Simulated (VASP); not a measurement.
# Co (P6_3/mmc) in VASP: a series of runs

The runs below take Co through single point, with PBE.

Program: VASP 6.6.1. These are calculated values, not measurements. Logs are shortened: lines on timing, memory, paths and dates and some standing lists are left out, and cuts for length are marked.

## Step 1: The cell of the first run

The structure is hexagonal, space group P6_3/mmc (No. 194). Conventional cell: a = 2.494 Å, b = 2.494 Å, c = 4.028 Å, α = 90.00°, β = 90.00°, γ = 120.00°. Within 3.3 Å of Co (site symmetry -6m2) lie 12 Co at 2.48 to 2.49 Å.

## Step 2: Single point, PBE, collinear spin, ferromagnetic start

INCAR

```
  ALGO = Normal
  EDIFF = 1E-6
  ENCUT = 520
  GGA = PE
  ISIF = 2
  ISMEAR = -1
  ISPIN = 2
  LASPH = T
  LCHARG = F
  LMAXMIX = 4
  LORBIT = 11
  LREAL = F
  LWAVE = F
  MAGMOM = 1.69 1.69
  NBANDS = 20
  NELM = 150
  PREC = Accurate
  SIGMA = 0.2
```

KPOINTS

```
k-points
0
Gamma
  14 14 8
```

POSCAR

```
Co
1.0
    2.4935221926      0.0000000000      0.0000000000
   -1.2467610963      2.1594535637      0.0000000000
    0.0000000000      0.0000000000      4.0277844638
Co
2
Direct
    0.3333333333      0.6666666667      0.2500000000
    0.6666666667      0.3333333333      0.7500000000
```

Potentials or basis: VASP PAW PBE potentials, release 64 (Co).

On the command line:

```sh
cat potpaw_PBE.64/Co/POTCAR > POTCAR
mpirun -np 1 vasp_std > vasp.out
```

OUTCAR:

```text
EDIFF = 1E-6
   ENCUT = 520
   GGA = PE
   ISIF = 2
   ISMEAR = -1
   ISPIN = 2
   LASPH = T
   LORBIT = 11
   LREAL = F
   NELM = 150
   PREC = Accurate

 ion  position               nearest neighbor table
   1  0.333  0.667  0.250-   2 2.48   2 2.48   2 2.48   2 2.48   2 2.48   2 2.48
   2  0.667  0.333  0.750-   1 2.48   1 2.48   1 2.48   1 2.48   1 2.48   1 2.48

  LATTYP: Found a hexagonal cell.
 ALAT       =     2.4935221926
 C/A-ratio  =     1.6152992244

  Lattice vectors:

 A1 = (   2.4935221926,   0.0000000000,   0.0000000000)
 A2 = (  -1.2467610963,   2.1594535637,   0.0000000000)
 A3 = (   0.0000000000,   0.0000000000,   4.0277844638)

Analysis of symmetry for initial positions (statically):
=====================================================================
 Subroutine PRICEL returns:
 Original cell was already a primitive cell.

 Routine SETGRP: Setting up the symmetry group for a
 hexagonal supercell.

 Subroutine GETGRP returns: Found 24 space group operations
 (whereof 12 operations were pure point group operations)
 out of a pool of 24 trial point group operations.

The static configuration has the point symmetry D_3d.
 The point group associated with its full space group is D_6h.

Analysis of symmetry for dynamics (positions and initial velocities):
=====================================================================
 Subroutine PRICEL returns:
 Original cell was already a primitive cell.

 Routine SETGRP: Setting up the symmetry group for a
 hexagonal supercell.

 Subroutine GETGRP returns: Found 24 space group operations
 (whereof 12 operations were pure point group operations)
 out of a pool of 24 trial point group operations.

The dynamic configuration has the point symmetry D_3d.
 The point group associated with its full space group is D_6h.

Analysis of structural, dynamic, and magnetic symmetry:
=====================================================================
 Subroutine PRICEL returns:
 Original cell was already a primitive cell.

 Routine SETGRP: Setting up the symmetry group for a
 hexagonal supercell.

 Subroutine GETGRP returns: Found 24 space group operations
 (whereof 12 operations were pure point group operations)
 out of a pool of 24 trial point group operations.

The overall configuration has the point symmetry D_3d.
 The point group associated with its full space group is D_6h.

 Subroutine INISYM returns: Found 24 space group operations
 (whereof 12 operations are pure point group operations),
 and found     1 'primitive' translations

[... 110 lines left out ...]
   EFERMI_NEDOS =   21; number of points for ismear=-14 and -15
   IALGO  =     38    algorithm
   IMIX   =      4    mixing-type and parameters
     AMIX     =   0.40;   BMIX     =  1.00
     AMIX_MAG =   1.60;   BMIX_MAG =  1.00
  volume/ion in A,a.u.               =      10.84        73.18
  Fermi-wavevector in a.u.,A,eV,Ry     =   1.538478  2.907301 32.203818  2.366914
  Thomas-Fermi vector in A             =   2.644841
   LORBIT       =     11    0 simple, 1 ext, 2 COOP (PROOUT), +10 PAW based schemes
   GGA     = PE    functional components
   LHFCALC =     F    Hartree Fock is set to
   AEXX    =    0.0000 exact exchange contribution
   IVDW    =     0    specifies the selected vdW correction
   LEPSILON=     F    determine dielectric tensor
   LRPA    =     F    only Hartree local field effects (RPA)
 spin polarized calculation
  energy-cutoff  :      520.00
  volume of cell :       21.69
 maximum number of plane-waves:       597
 NGX is ok and might be reduce to    20
   NGX =  9   NGY =  9   NGZ = 15

 number of electron      17.9999996 magnetization       3.0951735

 Free energy of the ion-electron system (eV)
  ---------------------------------------------------
  ext. energy  EPLUGINS =         0.00000000
  ---------------------------------------------------
  free energy    TOTEN  =       -14.20465333 eV

  energy without entropy =      -13.89103429  energy(sigma->0) =      -14.04784381

 E-fermi :  10.2803     XC(G=0): -13.4078

 val. band max:       10.2797191626   @ k =   0.4286  -0.0000   0.2500
 cond. band min:      10.2815204125   @ k =   0.2143  -0.0000   0.1250
 fundamental gap:      0.0018012499
 Fermi energy:        10.2803369495

 spin component 1

 k-point     1 :       0.0000    0.0000    0.0000
  band No.  band energies     occupation
      1       1.3463      1.00000
      2       5.1575      1.00000
      3       7.6990      1.00000
      4       7.7095      1.00000
      5       7.7095      1.00000
      6       8.0238      0.99999
[... 541 lines left out ...]
     19      27.0854      0.00000
     20      42.8816      0.00000

 [... further k-points ...]

 spin component 2

 k-point     1 :       0.0000    0.0000    0.0000
  band No.  band energies     occupation
      1       1.3530      1.00000
      2       6.0611      1.00000
      3       9.2547      0.99411
      4       9.2762      0.99344
      5       9.2762      0.99344
      6       9.6418      0.96056
[... 541 lines left out ...]
     19      27.4585      0.00000
     20      43.0669      0.00000

 [... further k-points ...]
[... 5 lines left out ...]
  --------------------------------------------------------------------------------------
  -------------------------------------------------------------------------------------
  Total       -0.0300441     -0.0300441      0.0936237      0.0000000      0.0000000      0.0000000
  in kB       -2.2194581     -2.2194581      6.9162910      0.0000000      0.0000000      0.0000000
  external PRESSURE =       0.8257916 kB  Pullay stress =       0.0000000 kB

 VOLUME and BASIS-vectors are now :
 -----------------------------------------------------------------------------
  energy-cutoff  :      520.00
  volume of cell :       21.69
      direct lattice vectors                 reciprocal lattice vectors
     2.493522193  0.000000000  0.000000000     0.401039142  0.231540056  0.000000000
    -1.246761096  2.159453564  0.000000000     0.000000000  0.463080113  0.000000000
     0.000000000  0.000000000  4.027784464     0.000000000  0.000000000  0.248275450

 POSITION                                       TOTAL-FORCE (eV/Angst)
 -----------------------------------------------------------------------------------
     -0.00000      1.43964      1.00695         0.000000     -0.000000      0.000000
      1.24676      0.71982      3.02084        -0.000000      0.000000      0.000000
 -----------------------------------------------------------------------------------
    total drift:                               -0.000000      0.000000     -0.000000

  FREE ENERGIE OF THE ION-ELECTRON SYSTEM (eV)
  ---------------------------------------------------
  free  energy   TOTEN  =       -14.2046533313 eV

  energy  without entropy=      -13.8910342929  energy(sigma->0) =      -14.04784381

 total charge

# of ion       s       p       d       tot
------------------------------------------
    1        0.489   0.521   7.264   8.274
    2        0.489   0.521   7.264   8.274
--------------------------------------------------
tot          0.978   1.043  14.528  16.549

 magnetization (x)

# of ion       s       p       d       tot
------------------------------------------
    1       -0.014  -0.049   1.627   1.565
    2       -0.014  -0.049   1.627   1.565
--------------------------------------------------
tot         -0.027  -0.098   3.254   3.129
```

OSZICAR:

```text
N       E                     dE             d eps       ncg     rms          rms(c)
DAV:   1     0.843957158425E+02    0.84396E+02   -0.78671E+03 10104   0.119E+03
DAV:   2    -0.117575769065E+02   -0.96153E+02   -0.86540E+02  9768   0.216E+02
DAV:   3    -0.163243710512E+02   -0.45668E+01   -0.43597E+01 10900   0.567E+01
DAV:   4    -0.163931980325E+02   -0.68827E-01   -0.68771E-01 11832   0.616E+00
DAV:   5    -0.163951001679E+02   -0.19021E-02   -0.19020E-02 11164   0.969E-01    0.148E+01
DAV:   6    -0.146508251673E+02    0.17443E+01   -0.74601E+00 10884   0.567E+01    0.711E+00
DAV:   7    -0.142313528944E+02    0.41947E+00   -0.12319E+00 11144   0.208E+01    0.348E+00
DAV:   8    -0.142160759218E+02    0.15277E-01   -0.18412E-02 12468   0.140E+00    0.186E+00
DAV:   9    -0.142049012803E+02    0.11175E-01   -0.39313E-03 13700   0.872E-01    0.534E-01
DAV:  10    -0.142045135369E+02    0.38774E-03   -0.38579E-04 12616   0.198E-01    0.286E-01
DAV:  11    -0.142046533259E+02   -0.13979E-03   -0.24045E-04 13896   0.265E-01    0.329E-02
DAV:  12    -0.142046531254E+02    0.20051E-06   -0.26055E-05 10208   0.405E-02    0.134E-02
DAV:  13    -0.142046533313E+02   -0.20596E-06   -0.11679E-06  9164   0.108E-02
   1 F= -.14204653E+02 E0= -.14047844E+02  d E =-.313619E+00  mag=     3.0939
```

stdout:

```text
POSCAR found type information on POSCAR Co
 POSCAR found :  1 types and       2 ions
 scaLAPACK will be used
 LDA part: xc-table for (Slater+PW92), standard interpolation
 POSCAR, INCAR and KPOINTS ok, starting setup
 FFT: planning ... GRIDC
 FFT: planning ... GRID_SOFT
 FFT: planning ... GRID
 WAVECAR not read
 entering main loop
```

Run time: 40 s. Hardware: 1 thread of Intel Xeon 6975P-C (Granite Rapids), shared host; peak memory 0.19 GiB.

Results:

- Free energy: -14.2047 eV
- Pressure: 0.1 GPa
- Net moment: 3.10 μB per cell
- Site moments: Co +1.56 μB
- Valence electrons inside the program's atomic spheres: Co 8.27

Stress tensor (GPa, compression positive):
```
-0.22  0.00  0.00
 0.00 -0.22  0.00
 0.00  0.00  0.69
```

Levels at points of the mesh, in eV from the Fermi level:
Spin up:
```
           k point  band 7  band 8  band 9  band 10  band 11  band 12  band 13  band 14  band 15  band 16
(0.00, 0.00, 0.00)   -2.26   -1.92   -1.92    -0.81    -0.81    -0.09     6.38    21.93    24.51    24.51
(0.50, 0.00, 0.00)   -2.16   -0.68   -0.58    -0.53     1.31     3.31     9.69    10.33    12.74    13.97
(0.00, 0.00, 0.50)   -2.64   -2.64   -1.12    -1.12    -1.12    -1.12    15.05    15.05    22.66    22.66
(0.50, 0.00, 0.50)   -1.04   -1.04   -0.59    -0.59     1.59     1.59     7.26     7.26    18.32    18.32
```
Spin down:
```
           k point  band 5  band 6  band 7  band 8  band 9  band 10
(0.00, 0.00, 0.00)   -1.00   -0.64   -0.64   -0.22   -0.22    -0.14
(0.50, 0.00, 0.00)   -1.16   -1.06   -0.66    1.12    1.26     1.29
(0.00, 0.00, 0.50)   -1.07   -1.07   -1.07   -1.07    0.66     0.66
(0.50, 0.00, 0.50)   -0.11   -0.11    0.21    0.21    1.22     1.22
```

## Step 3: Single point, PBE

This run uses another cell than the first one, of 10.37 Å³/atom, 0.956 times its volume.

INCAR

```
SYSTEM = Co
  ALGO = Normal
  EDIFF = 1E-6
  ENCUT = 600
  GGA = PE
  GGA_COMPAT = .False.
  ISIF = 2
  ISMEAR = -1
  LASPH = .True.
  LCHARG = .False.
  LREAL = .False.
  LWAVE = .False.
  NBANDS = 16
  NELM = 120
  PREC = Accurate
  SIGMA = 0.01
```

KPOINTS

```
k-points
0
Gamma
  15 15 8
  0 0 0
```

POSCAR

```
Co
1.0
    2.4583936733      0.0000000000      0.0000000000
   -1.2291968366      2.1290313736      0.0000000000
    0.0000000000      0.0000000000      3.9606917934
Co
2
Direct
    0.3333333333      0.6666666667      0.2500000000
    0.6666666667      0.3333333333      0.7500000000
```

Potentials or basis: VASP PAW PBE potentials, release 64 (Co).

On the command line:

```sh
cat potpaw_PBE.64/Co/POTCAR > POTCAR
mpirun -np 1 vasp_std > vasp.out
```

OUTCAR:

```text
SYSTEM = Co
   EDIFF = 1E-6
   ENCUT = 600
   GGA = PE
   ISIF = 2
   ISMEAR = -1
   LASPH = .True.
   LREAL = .False.
   NELM = 120
   PREC = Accurate

 ion  position               nearest neighbor table
   1  0.333  0.667  0.250-   2 2.44   2 2.44   2 2.44   2 2.44   2 2.44   2 2.44
   2  0.667  0.333  0.750-   1 2.44   1 2.44   1 2.44   1 2.44   1 2.44   1 2.44

  LATTYP: Found a hexagonal cell.
 ALAT       =     2.4583936733
 C/A-ratio  =     1.6110893208

  Lattice vectors:

 A1 = (   2.4583936733,   0.0000000000,   0.0000000000)
 A2 = (  -1.2291968366,   2.1290313736,   0.0000000000)
 A3 = (   0.0000000000,   0.0000000000,   3.9606917934)

Analysis of symmetry for initial positions (statically):
=====================================================================
 Subroutine PRICEL returns:
 Original cell was already a primitive cell.

 Routine SETGRP: Setting up the symmetry group for a
 hexagonal supercell.

 Subroutine GETGRP returns: Found 24 space group operations
 (whereof 12 operations were pure point group operations)
 out of a pool of 24 trial point group operations.

The static configuration has the point symmetry D_3d.
 The point group associated with its full space group is D_6h.

Analysis of symmetry for dynamics (positions and initial velocities):
=====================================================================
 Subroutine PRICEL returns:
 Original cell was already a primitive cell.

 Routine SETGRP: Setting up the symmetry group for a
 hexagonal supercell.

 Subroutine GETGRP returns: Found 24 space group operations
 (whereof 12 operations were pure point group operations)
 out of a pool of 24 trial point group operations.

The dynamic configuration has the point symmetry D_3d.
 The point group associated with its full space group is D_6h.

 Subroutine INISYM returns: Found 24 space group operations
[... 107 lines left out ...]
   PSTRESS=    0.0 pullay stress
   NELECT =      18.0000    total number of electrons
   NUPDOWN=      -1.0000    fix difference up-down
   EMIN   =  10.00;   EMAX   =-10.00  energy-range for DOS
   EFERMI =   0.00;   METHOD = LEGACY
   ISMEAR =    -1;   SIGMA  =   0.01  broadening in eV -4-tet -1-fermi 0-gaus
   EFERMI_NEDOS =   21; number of points for ismear=-14 and -15
   IALGO  =     38    algorithm
   IMIX   =      4    mixing-type and parameters
     AMIX     =   0.40;   BMIX     =  1.00
     AMIX_MAG =   1.60;   BMIX_MAG =  1.00
  volume/ion in A,a.u.               =      10.37        69.95
  Fermi-wavevector in a.u.,A,eV,Ry     =   1.561819  2.951411 33.188418  2.439280
  Thomas-Fermi vector in A             =   2.664829
   LORBIT       =      0    0 simple, 1 ext, 2 COOP (PROOUT), +10 PAW based schemes
   GGA     = PE    functional components
   LHFCALC =     F    Hartree Fock is set to
   AEXX    =    0.0000 exact exchange contribution
   IVDW    =     0    specifies the selected vdW correction
   LEPSILON=     F    determine dielectric tensor
   LRPA    =     F    only Hartree local field effects (RPA)
 non-spin polarized calculation
  energy-cutoff  :      600.00
  volume of cell :       20.73
 maximum number of plane-waves:       708
 NGX is ok and might be reduce to    20
   NGX =  9   NGY =  9   NGZ = 15

 number of electron      18.0000001 magnetization

 Free energy of the ion-electron system (eV)
  ---------------------------------------------------
  ext. energy  EPLUGINS =         0.00000000
  ---------------------------------------------------
  free energy    TOTEN  =       -13.63947312 eV

  energy without entropy =      -13.63752463  energy(sigma->0) =      -13.63849888

 E-fermi :  10.8607     XC(G=0): -13.6928

 val. band max:       10.8538550748   @ k =   0.3333   0.3333   0.1250
 cond. band min:      10.8613791120   @ k =   0.2000   0.0667   0.3750
 fundamental gap:      0.0075240372
 Fermi energy:        10.8606854979

 k-point     1 :       0.0000    0.0000    0.0000
  band No.  band energies     occupation
      1       1.7293      2.00000
      2       5.9838      2.00000
      3       8.9462      2.00000
      4       8.9767      2.00000
      5       8.9767      2.00000
      6       9.3412      2.00000
[... 433 lines left out ...]
      3       7.0082      2.00000
      4       7.9491      2.00000
      5       8.5954      2.00000
      6       8.8313      2.00000
[... 8 lines left out ...]
     15      22.8598      0.00000
     16      24.8158      0.00000

 [... further k-points ...]
[... 5 lines left out ...]
  --------------------------------------------------------------------------------------
  -------------------------------------------------------------------------------------
  Total       -0.2358832     -0.2358832     -0.2495909     -0.0000000      0.0000000      0.0000000
  in kB      -18.2306905    -18.2306905    -19.2901151     -0.0000000      0.0000000      0.0000000
  external PRESSURE =     -18.5838321 kB  Pullay stress =       0.0000000 kB

 VOLUME and BASIS-vectors are now :
 -----------------------------------------------------------------------------
  energy-cutoff  :      600.00
  volume of cell :       20.73
      direct lattice vectors                 reciprocal lattice vectors
     2.458393673  0.000000000  0.000000000     0.406769677  0.234848582  0.000000000
    -1.229196837  2.129031374  0.000000000     0.000000000  0.469697165  0.000000000
     0.000000000  0.000000000  3.960691793     0.000000000  0.000000000  0.252481145

 POSITION                                       TOTAL-FORCE (eV/Angst)
 -----------------------------------------------------------------------------------
     -0.00000      1.41935      0.99017         0.000000     -0.000000      0.000000
      1.22920      0.70968      2.97052        -0.000000      0.000000      0.000000
 -----------------------------------------------------------------------------------
    total drift:                               -0.000000     -0.000000     -0.000000

  FREE ENERGIE OF THE ION-ELECTRON SYSTEM (eV)
  ---------------------------------------------------
  free  energy   TOTEN  =       -13.6394731240 eV

  energy  without entropy=      -13.6375246345  energy(sigma->0) =      -13.63849888
```

Run time: 36 s. Hardware: 1 thread of AMD EPYC 9R45 (Zen 5), shared host; peak memory 0.13 GiB.

What came out:

| Property | Result |
| --- | --- |
| Free energy | -13.6395 eV |
| Pressure | -1.9 GPa |
| Band gap on the k mesh | zero (band 9 reaches 11.21 eV, above the bottom of band 10 at 9.66 eV) |

Caveat: the run has no spin polarisation. Spin polarisation is off, so any magnetic state and its effect on volume and gap are missing.

[end of part 1 of 2]
